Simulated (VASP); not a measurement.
Input of a VASP 6.6.1 run:

File INCAR:

```
SYSTEM = C
PREC = Accurate
ENCUT = 1300
EDIFF = 1E-6
ISMEAR = 0
SIGMA = 0.05
LREAL = .FALSE.
LASPH = .TRUE.
NELM = 120
ALGO = Normal
ISIF = 2
LWAVE = .FALSE.
LCHARG = .TRUE.
GGA = CA
LELF = .TRUE.
LVHAR = .TRUE.
NBANDS = 26
GGA_COMPAT = .FALSE.
```

Contents of KPOINTS:

```
Automatic mesh
0
G
  12 12 4
  0 0 0
```

File POSCAR:

```
C
1.0
    2.4314921993      0.0000000000      0.0000000000
   -1.2157460996      2.1057340137      0.0000000000
    0.0000000000      0.0000000000      8.5978723127
C
8
Direct
    0.0000000000      0.0000000000      0.0900147857
    0.0000000000      0.0000000000      0.5900147857
    0.0000000000      0.0000000000      0.4099852143
    0.0000000000      0.0000000000      0.9099852143
    0.3333333333      0.6666666667      0.1578160184
    0.6666666667      0.3333333333      0.6578160184
    0.3333333333      0.6666666667      0.3421839816
    0.6666666667      0.3333333333      0.8421839816
```

Potentials or basis: VASP PAW LDA potentials, release 64 (C_h).

The run is started by

```bash
$ cat potpaw_LDA.64/C_h/POTCAR > POTCAR
$ mpirun -np 1 vasp_std > vasp.out
```

(1) Estimate the band gap on the k mesh.

(2) What does it give for the pressure?

(3) Predict the largest force.

Results:

(1) 3.74 eV (least direct gap 3.95 eV).

(2) 2.1 GPa.

(3) 1.713 eV/Å.

Caveat: the cell differs from its parent crystal (atoms displaced along a vibrational mode, the cell strained); the stress differs along the axes, from -56 to 31 GPa; forces of over 1 eV/Å act on the atoms, so gaps and moduli don't describe the material at rest.

Timing: the LDA single point behind this (8 atoms in its input) took 3.2 min of wall time on one MPI rank of Intel Xeon Platinum 8259CL (Skylake/Cascade Lake). The host was shared with other jobs.
